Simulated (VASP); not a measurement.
# Cu (Fm-3m) in VASP: single point with LDA

Aim: the single point of Cu with LDA.

Everything below comes from runs of VASP 6.6.1. Logs are shortened: lines on timing, memory, paths and dates and some standing lists are left out, and cuts for length are marked.

## Step 1: The cell of the first run

It takes space group Fm-3m (No. 225, cubic). The conventional cell has a = 3.415 Å, b = 3.415 Å, c = 3.415 Å, α = 90.00°, β = 90.00°, γ = 90.00°. Cu (site symmetry m-3m) has 12 Cu at 2.41 Å within 3.2 Å.

## Step 2: Single point, LDA

File INCAR:

```
SYSTEM = Cu
  ALGO = Normal
  EDIFF = 1E-6
  ENCUT = 600
  GGA_COMPAT = .FALSE.
  ISIF = 2
  ISMEAR = 0
  LASPH = .TRUE.
  LCHARG = .FALSE.
  LREAL = .FALSE.
  LWAVE = .FALSE.
  NBANDS = 12
  NELM = 120
  PREC = Accurate
  SIGMA = 0.1
```

File KPOINTS:

```
k-points
0
G
  20 20 20
  0 0 0
```

File POSCAR:

```
Cu
1.0
    0.0000000000      1.7074302274      1.7074302274
    1.7074302274      0.0000000000      1.7074302274
    1.7074302274      1.7074302274      0.0000000000
Cu
1
Direct
    0.0000000000      0.0000000000      0.0000000000
```

Potentials or basis: VASP PAW LDA potentials, release 64 (Cu).

On the command line:

```
cat potpaw_LDA.64/Cu/POTCAR > POTCAR
mpirun -np 1 vasp_std > vasp.out
```

OUTCAR:

```text
SYSTEM = Cu
   EDIFF = 1E-6
   ENCUT = 600
   ISIF = 2
   ISMEAR = 0
   LASPH = .TRUE.
   LREAL = .FALSE.
   NELM = 120
   PREC = Accurate

 ion  position               nearest neighbor table
   1  0.000  0.000  0.000-

  LATTYP: Found a face centered cubic cell.
 ALAT       =     3.4148604548

  Lattice vectors:

 A1 = (   0.0000000000,   1.7074302274,   1.7074302274)
 A2 = (   1.7074302274,   0.0000000000,   1.7074302274)
 A3 = (   1.7074302274,   1.7074302274,   0.0000000000)

Analysis of symmetry for initial positions (statically):
=====================================================================
 Subroutine PRICEL returns:
 Original cell was already a primitive cell.

 Routine SETGRP: Setting up the symmetry group for a
 face centered cubic supercell.

 Subroutine GETGRP returns: Found 48 space group operations
 (whereof 48 operations were pure point group operations)
 out of a pool of 48 trial point group operations.

The static configuration has the point symmetry O_h .

Analysis of symmetry for dynamics (positions and initial velocities):
=====================================================================
 Subroutine PRICEL returns:
 Original cell was already a primitive cell.

 Routine SETGRP: Setting up the symmetry group for a
 face centered cubic supercell.

 Subroutine GETGRP returns: Found 48 space group operations
 (whereof 48 operations were pure point group operations)
 out of a pool of 48 trial point group operations.

The dynamic configuration has the point symmetry O_h .

 Subroutine INISYM returns: Found 48 space group operations
 (whereof 48 operations are pure point group operations),
 and found     1 'primitive' translations

----------------------------------------------------------------------------------------

                                     Primitive cell

  volume of cell :       9.9554

  direct lattice vectors                    reciprocal lattice vectors
     0.000000000  1.707430227  1.707430227    -0.292837735  0.292837735  0.292837735
     1.707430227  0.000000000  1.707430227     0.292837735 -0.292837735  0.292837735
     1.707430227  1.707430227  0.000000000     0.292837735  0.292837735 -0.292837735

  length of vectors
     2.414670984  2.414670984  2.414670984     0.507209835  0.507209835  0.507209835

  position of ions in fractional coordinates (direct lattice)
     0.000000000  0.000000000  0.000000000

  ion indices of the primitive-cell ions
   primitive index   ion index
                 1           1

----------------------------------------------------------------------------------------

 KPOINTS: k-points

Automatic generation of k-mesh.
 Grid dimensions read from file:
 generate k-points for:   20   20   20

 Generating k-lattice:

  Cartesian coordinates                     Fractional coordinates (reciprocal lattice)
    -0.014641887  0.014641887  0.014641887     0.050000000  0.000000000  0.000000000
     0.014641887 -0.014641887  0.014641887     0.000000000  0.050000000  0.000000000
     0.014641887  0.014641887 -0.014641887     0.000000000  0.000000000  0.050000000

  Length of vectors
     0.025360492  0.025360492  0.025360492

  Shift w.r.t. Gamma in fractional coordinates (k-lattice)
     0.000000000  0.000000000  0.000000000

 Subroutine IBZKPT returns following result:
 ===========================================

 Found    256 irreducible k-points:

 Following reciprocal coordinates:
            Coordinates               Weight
  0.000000  0.000000  0.000000      1.000000
  0.050000  0.000000  0.000000      8.000000
  0.100000  0.000000  0.000000      8.000000
  0.150000  0.000000  0.000000      8.000000
  0.200000  0.000000  0.000000      8.000000
  0.250000  0.000000  0.000000      8.000000
[... 16 lines left out ...]
 -0.400000  0.050000  0.000000     24.000000
 -0.350000  0.050000  0.000000     24.000000
 [... further k-points ...]
   k-points           NKPTS =    256   k-points in BZ     NKDIM =    256   number of bands    NBANDS=     12
   number of dos      NEDOS =    301   number of ions     NIONS =      1
   total plane-waves  NPLWV =   8000
   dimension x,y,z NGX =    20 NGY =   20 NGZ =   20
   dimension x,y,z NGXF=    40 NGYF=   40 NGZF=   40
   ions per type =               1
   NGX,Y,Z   is equivalent  to a cutoff of  13.77, 13.77, 13.77 a.u.
   NGXF,Y,Z  is equivalent  to a cutoff of  27.54, 27.54, 27.54 a.u.
 SYSTEM =  Cu
   PREC   = accura    normal or accurate (medium, high low for compatibility)
   ISTART =      0    job   : 0-new  1-cont  2-samecut
   ICHARG =      2    charge: 1-file 2-atom 10-const
   ISPIN  =      1    spin polarized calculation?
   LNONCOLLINEAR =      F non collinear calculations
   LSORBIT =      F    spin-orbit coupling
   LASPH  =      T    aspherical Exc in radial PAW
   ENCUT  =  600.0 eV  44.10 Ry    6.64 a.u.   4.82  4.82  4.82*2*pi/ulx,y,z
   NELM   =    120;   NELMIN=  2; NELMDL= -5     # of ELM steps
   EDIFF  = 0.1E-05   stopping-criterion for ELM
   LREAL  =      F    real-space projection
   EDIFFG = 0.1E-04   stopping-criterion for IOM
   NSW    =      0    number of steps for IOM
   IBRION =     -1    ionic relax: 0-MD 1-quasi-New 2-CG
   NFREE  =      0    steps in history (QN), initial steepest desc. (CG)
   ISIF   =      2    stress and relaxation
   ISYM   =      2    0-nonsym 1-usesym 2-fastsym
   POTIM  = 0.5000    time-step for ionic-motion
   TEBEG  =    0.0;   TEEND  =   0.0 temperature during run
   PSTRESS=    0.0 pullay stress
   NELECT =      11.0000    total number of electrons
   NUPDOWN=      -1.0000    fix difference up-down
   EMIN   =  10.00;   EMAX   =-10.00  energy-range for DOS
   EFERMI =   0.00;   METHOD = LEGACY
   ISMEAR =     0;   SIGMA  =   0.10  broadening in eV -4-tet -1-fermi 0-gaus
   EFERMI_NEDOS =   21; number of points for ismear=-14 and -15
   IALGO  =     38    algorithm
   IMIX   =      4    mixing-type and parameters
     AMIX     =   0.40;   BMIX     =  1.00
     AMIX_MAG =   1.60;   BMIX_MAG =  1.00
  volume/ion in A,a.u.               =       9.96        67.18
  Fermi-wavevector in a.u.,A,eV,Ry     =   1.692464  3.198293 38.972994  2.864434
  Thomas-Fermi vector in A             =   2.774046
   LORBIT       =      0    0 simple, 1 ext, 2 COOP (PROOUT), +10 PAW based schemes
   GGA     = CA    functional components
   LHFCALC =     F    Hartree Fock is set to
   AEXX    =    0.0000 exact exchange contribution
   IVDW    =     0    specifies the selected vdW correction
   LEPSILON=     F    determine dielectric tensor
   LRPA    =     F    only Hartree local field effects (RPA)
 non-spin polarized calculation
 Gauss-broadening in eV      SIGMA  =   0.10
  energy-cutoff  :      600.00
  volume of cell :        9.96
 maximum number of plane-waves:       343
   NGX =  9   NGY =  9   NGZ =  9

 number of electron      11.0000010 magnetization

 Free energy of the ion-electron system (eV)
  ---------------------------------------------------
  ext. energy  EPLUGINS =         0.00000000
  ---------------------------------------------------
  free energy    TOTEN  =        -4.64720230 eV

  energy without entropy =       -4.64603087  energy(sigma->0) =       -4.64661659

 E-fermi :   9.6937     XC(G=0): -14.1324

 val. band max:        9.6683199722   @ k =   0.5000   0.3000   0.1500
 cond. band min:       9.7091951859   @ k =   0.4500   0.3500   0.0000
 fundamental gap:      0.0408752137
 Fermi energy:         9.6937118797

 k-point     1 :       0.0000    0.0000    0.0000
  band No.  band energies     occupation
      1      -1.0405      2.00000
      2       6.0312      2.00000
      3       6.0312      2.00000
      4       6.0312      2.00000
      5       7.1222      2.00000
      6       7.1222      2.00000
      7      33.6886      0.00000
      8      37.5633      0.00000
      9      37.5633      0.00000
     10      37.5633      0.00000
     11      40.3548      0.00000
     12      40.3548      0.00000

 k-point     2 :       0.0500    0.0000    0.0000
  band No.  band energies     occupation
      1      -0.9373      2.00000
      2       6.0050      2.00000
      3       6.0539      2.00000
      4       6.0539      2.00000
      5       7.1126      2.00000
      6       7.1126      2.00000
      7      33.3349      0.00000
      8      36.1270      0.00000
      9      37.2697      0.00000
     10      37.2697      0.00000
     11      40.7730      0.00000
     12      40.7730      0.00000

 k-point     3 :       0.1000    0.0000    0.0000
  band No.  band energies     occupation
      1      -0.6309      2.00000
      2       5.9325      2.00000
      3       6.1145      2.00000
      4       6.1145      2.00000
      5       7.0907      2.00000
      6       7.0907      2.00000
      7      31.6603      0.00000
      8      34.9608      0.00000
      9      36.6841      0.00000
     10      36.6841      0.00000
     11      41.6770      0.00000
     12      41.6770      0.00000
[... 286 lines left out ...]
 k-point    23 :      -0.4000    0.0500    0.0000
  band No.  band energies     occupation
      1       3.4147      2.00000
      2       5.9986      2.00000
      3       6.0606      2.00000
      4       6.8677      2.00000
      5       7.6963      2.00000
      6       8.2046      2.00000
      7      16.0817      0.00000
      8      31.3613      0.00000
      9      33.5410      0.00000
     10      34.8134      0.00000
     11      37.6811      0.00000
     12      39.1938      0.00000

 k-point    24 :      -0.3500    0.0500    0.0000
  band No.  band energies     occupation
      1       3.0842      2.00000
      2       6.0650      2.00000
      3       6.1182      2.00000
      4       6.2440      2.00000
      5       7.5257      2.00000
      6       7.8794      2.00000
      7      18.0567      0.00000
      8      31.4005      0.00000
      9      33.8760      0.00000
     10      35.6693      0.00000
     11      37.7208      0.00000
     12      39.7046      0.00000

 [... further k-points ...]
[... 5 lines left out ...]
  --------------------------------------------------------------------------------------
  -------------------------------------------------------------------------------------
  Total        1.3714865      1.3714865      1.3714865      0.0000000      0.0000000      0.0000000
  in kB      220.7207754    220.7207754    220.7207754      0.0000000      0.0000000      0.0000000
  external PRESSURE =     220.7207754 kB  Pullay stress =       0.0000000 kB

 VOLUME and BASIS-vectors are now :
 -----------------------------------------------------------------------------
  energy-cutoff  :      600.00
  volume of cell :        9.96
      direct lattice vectors                 reciprocal lattice vectors
     0.000000000  1.707430227  1.707430227    -0.292837735  0.292837735  0.292837735
     1.707430227  0.000000000  1.707430227     0.292837735 -0.292837735  0.292837735
     1.707430227  1.707430227  0.000000000     0.292837735  0.292837735 -0.292837735

 POSITION                                       TOTAL-FORCE (eV/Angst)
 -----------------------------------------------------------------------------------
      0.00000      0.00000      0.00000         0.000000      0.000000      0.000000
 -----------------------------------------------------------------------------------
    total drift:                                0.000000     -0.000000      0.000000

  FREE ENERGIE OF THE ION-ELECTRON SYSTEM (eV)
  ---------------------------------------------------
  free  energy   TOTEN  =        -4.6472023045 eV

  energy  without entropy=       -4.6460308731  energy(sigma->0) =       -4.64661659
```

Run time: 28 s. Hardware: 1 thread of Intel Xeon (Emerald Rapids), shared host; peak memory 0.14 GiB.

Results:

| Item | Value |
| --- | --- |
| Free energy | -4.6472 eV |
| Pressure | 22.1 GPa |
| Band gap on the k mesh | zero (an odd number of electrons rules out a gap without spin polarisation) |

Caveat: the cell stands under pressure.

The gap in the log of VASP goes by the Fermi energy; the results here count the filled bands.